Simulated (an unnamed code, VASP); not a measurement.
SnSb2C3 in VASP and in the unnamed code

Contents of INCAR:

```
PREC     = Accurate       # precision mode
ENCUT    = 600            # plane-wave cutoff, eV
EDIFF    = 1E-6           # SCF threshold, eV
ISMEAR   = 0              # smearing method
SIGMA    = 0.1            # smearing width, eV
LREAL    = False          # projectors in reciprocal space
LASPH    = True           # aspherical terms in the spheres
NELM     = 60             # most SCF steps
ALGO     = Normal         # electronic algorithm
ISIF     = 3              # what is computed and relaxed
LWAVE    = False          # write WAVECAR
LCHARG   = False          # write CHGCAR
GGA      = PE             # functional
IBRION   = 2              # ionic algorithm
NSW      = 90             # ionic steps
EDIFFG   = -0.04          # ionic threshold
```

KPOINTS

```
regular mesh
0
Gamma
  3 3 6
```

File POSCAR:

```
SnSb2C3
1.0
    6.0711736800      0.0000000000      0.0000000000
   -3.0355868400      5.2577906400      0.0000000000
    0.0000000000      0.0000000000      3.6574633500
Sn Sb C
1 2 3
Direct
    0.0000000000      0.0000000000      0.0000000000
    0.3333333300      0.6666666700      0.0000000000
    0.6666666700      0.3333333300      0.0000000000
    0.5000000000      0.0000000000      0.5000000000
    0.5000000000      0.5000000000      0.5000000000
    0.0000000000      0.5000000000      0.5000000000
```

Input for the unnamed code:

```yaml
crystal:
  lattice:
    - [6.07117368, 0.0, 0.0]
    - [-3.03558684, 5.25779064, 0.0]
    - [0.0, 0.0, 3.65746335]
  atoms:
    - { symbol: Sn, position: [0.0, 0.0, 0.0] }
    - { symbol: Sb, position: [0.33333333, 0.66666667, 0.0] }
    - { symbol: Sb, position: [0.66666667, 0.33333333, 0.0] }
    - { symbol: C, position: [0.5, 0.0, 0.5] }
    - { symbol: C, position: [0.5, 0.5, 0.5] }
    - { symbol: C, position: [0.0, 0.5, 0.5] }
basis:
  ecutwfc: 420
kpoints:
  mp_grid: { grid: [3, 3, 6] }
hamiltonian:
  xc: pbe
scf:
  occupations: { method: gaussian, width: 0.1 }
  lower_state_search: "off"
output:
  forces: true
  stress: true
  eigenvalues: true
relax:
  adjacent_minimum: "off"
  f_tol: 0.04
  max_steps: 70
  cell: { stress_tol: 0.4 }
```

Change from the starting cell: species swapped into the HoCo3B2 type (P6/mmm, No. 191).

Alike in both runs: task relaxation of cell and atoms; functional PBE; k mesh 3 × 3 × 6; occupations gaussian, width 0.1 eV; no spin polarisation.

|  | VASP | unnamed code |
| --- | --- | --- |
| version | VASP 6.6.1 | unnamed code |
| potentials or method | VASP PAW PBE potentials, release 64 (Sn_d, Sb, C), cutoff 600 eV | scalar-relativistic, plane waves, PAW |
| valence electrons in the cell | 36 | 56 |

The unnamed code gave:

| Item | Value |
| --- | --- |
| gap on the k mesh at the Fermi level, each at its own relaxed structure (eV) | none |
| relaxed volume (Å³/atom) | 16.49 |
| relaxed length of the cell vector where the two differ most in proportion (Å) | 3.203 |

**Question.** Which values does VASP return?

**Answer.** gap on the k mesh at the Fermi level, each at its own relaxed structure (eV): none; relaxed volume (Å³/atom): 16.43; relaxed length of the cell vector where the two differ most in proportion (Å): 3.197.

A gap of «none» marks a metal or a gap that the smearing closes. VASP's potentials hold 36 valence electrons a cell and the unnamed code's 56, so a difference there can come from the potentials and not from the codes.

The k mesh is coarse, so the values compare programs but aren't converged. Neither program's run includes spin-orbit coupling. Noted on VASP's run: the volume moved by over 15 %.

Wall times: PBE cell relaxation in the unnamed code, 20 s on one thread of Arm Neoverse V2. The hosts were shared, so the times are rough. The unnamed code was a development build.
